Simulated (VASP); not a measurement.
Crystal: CrB.

```
Cr B
1.0
     0.00000    2.07968    2.07968
     2.07968    0.00000    2.07968
     2.07968    2.07968    0.00000
Cr B
1 1
Direct
  0.50000 0.50000 0.50000
  0.00000 0.00000 0.00000
```

Base run:

| Item | Value |
| --- | --- |
| Program | VASP 6.6.1 |
| Functional | PBE |
| Potentials or basis | VASP PAW PBE potentials, release 64 (Cr_pv, B) |
| Cutoff | 500 eV |
| k mesh | 9 × 9 × 9 |
| Occupations | fermi-dirac, width 0.05 eV |
| Spin | collinear spin, ferromagnetic start |
| Starting moments | [0.8, 0.0] μB |
| Fixed moment | 0.8 μB |

Its results: pressure 3.3 GPa; site moments Cr +0.84; B -0.06 μB.

Problem. After a change of settings the same cell gave: pressure 43.3 GPa; site moments Cr +2.65; B +0.15 μB. Which change was it?
A. fixed moment from 0.8 μB to 4.5 μB; moments at the start from [0.8, 0.0] to [4.5, 0.0]
B. fixed moment from 0.8 μB to 3 μB; moments at the start from [0.8, 0.0] to [3.0, 0.0]
C. fixed moment from 0.8 μB to 2.2 μB; moments at the start from [0.8, 0.0] to [2.2, 0.0]
D. fixed moment from 0.8 μB to 3.8 μB; moments at the start from [0.8, 0.0] to [3.8, 0.0]

Solution. B.

Caveats: the cell stands under pressure; the total moment is fixed, so each spin has its own Fermi level and the state may be an excited one; a cell with one magnetic atom can't hold antiferromagnetic order, which such compounds often take.

Time and hardware: 6 timed runs behind this (PBE single point; inputs of 2 atoms) took 18 to 46 s of wall time each (median 23 s), on one MPI rank of Intel Xeon (Emerald Rapids) or Intel Xeon 8481C. Launch command: `mpirun -np 1 vasp_std > vasp.out`. The hosts were shared with other jobs.
